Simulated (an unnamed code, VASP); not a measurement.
**One calculation of Mg3TiB4, two programs**

INCAR

```
PREC = Accurate ; ENCUT = 600
EDIFF = 1E-6 ; ISMEAR = 0
SIGMA = 0.1 ; LREAL = False
LASPH = True ; NELM = 80
ALGO = Normal ; ISIF = 3
LWAVE = False ; LCHARG = False
GGA = PE ; IBRION = 2
NSW = 100 ; EDIFFG = -0.01
```

File KPOINTS:

```
Automatic mesh
0
Gamma
  10 10 10
```

File POSCAR:

```
Mg3TiB4
1.0
   -2.8516763211      2.8516763211      2.8516763211
    2.8516763211     -2.8516763211      2.8516763211
    2.8516763211      2.8516763211     -2.8516763211
Mg Ti B
3 1 4
Direct
    0.0000000000      0.5000000000      0.5000000000
    0.5000000000      0.0000000000      0.5000000000
    0.5000000000      0.5000000000      0.0000000000
    0.0000000000      0.0000000000      0.0000000000
    0.5000000000      0.0000000000      0.0000000000
    0.0000000000      0.5000000000      0.0000000000
    0.0000000000      0.0000000000      0.5000000000
    0.5000000000      0.5000000000      0.5000000000
```

Input for the unnamed code:

```yaml
crystal:
  lattice:
    - [-2.8516763211, 2.8516763211, 2.8516763211]
    - [2.8516763211, -2.8516763211, 2.8516763211]
    - [2.8516763211, 2.8516763211, -2.8516763211]
  atoms:
    - { symbol: Mg, position: [0.0, 0.5, 0.5] }
    - { symbol: Mg, position: [0.5, 0.0, 0.5] }
    - { symbol: Mg, position: [0.5, 0.5, 0.0] }
    - { symbol: Ti, position: [0.0, 0.0, 0.0] }
    - { symbol: B, position: [0.5, 0.0, 0.0] }
    - { symbol: B, position: [0.0, 0.5, 0.0] }
    - { symbol: B, position: [0.0, 0.0, 0.5] }
    - { symbol: B, position: [0.5, 0.5, 0.5] }
basis:
  ecutwfc: 420
kpoints:
  mp_grid: { grid: [10, 10, 10] }
hamiltonian:
  xc: pbe
scf:
  occupations: { method: gaussian, width: 0.1 }
output:
  forces: true
  stress: true
  eigenvalues: true
  write_density: true
  write_potential: true
  elf: true
  volumetric_format: npy
relax:
  adjacent_minimum: "off"
  f_tol: 0.01
  max_steps: 80
  cell: { stress_tol: 0.05 }
```

Alike in both runs: task relaxation of cell and atoms; functional PBE; k mesh 10 × 10 × 10; occupations gaussian, width 0.1 eV; no spin polarisation.

```csv
,VASP,unnamed code
version,VASP 6.6.1,unnamed code
potentials or method,"VASP PAW PBE potentials, release 64 (Mg, Ti_sv, B)","scalar-relativistic, plane waves, PAW"
plane-wave cutoff (eV),600,420
valence electrons in the cell,30,54
```

```csv
,VASP,unnamed code,unnamed code less VASP
"gap on the k mesh at the Fermi level, each at its own relaxed structure (eV)",none,none,-
relaxed volume (Å³/atom),11.47,11.50,+0.028
relaxed length of the cell vector where the two differ most in proportion (Å),4.922,4.926,+0.0040
```

A gap of «none» marks a metal or a gap that the smearing closes. VASP's potentials hold 30 valence electrons a cell and the unnamed code's 54, so a difference there can come from the potentials and not from the codes.

Time and hardware:

- unnamed code: 34 s of wall time on 1 thread of an Arm Neoverse V2, started by `dft run input.yaml --threads 1 --pin off --max-ram 2048MiB --backend cpu --events-out ev --progress --plain --runs-dir out`.

Each time is that of a single run on a host shared with other jobs, which can slow it. The unnamed code's time covers its whole relaxation, of 4 steps. The unnamed code was a development build. These times show the scale of the cost.
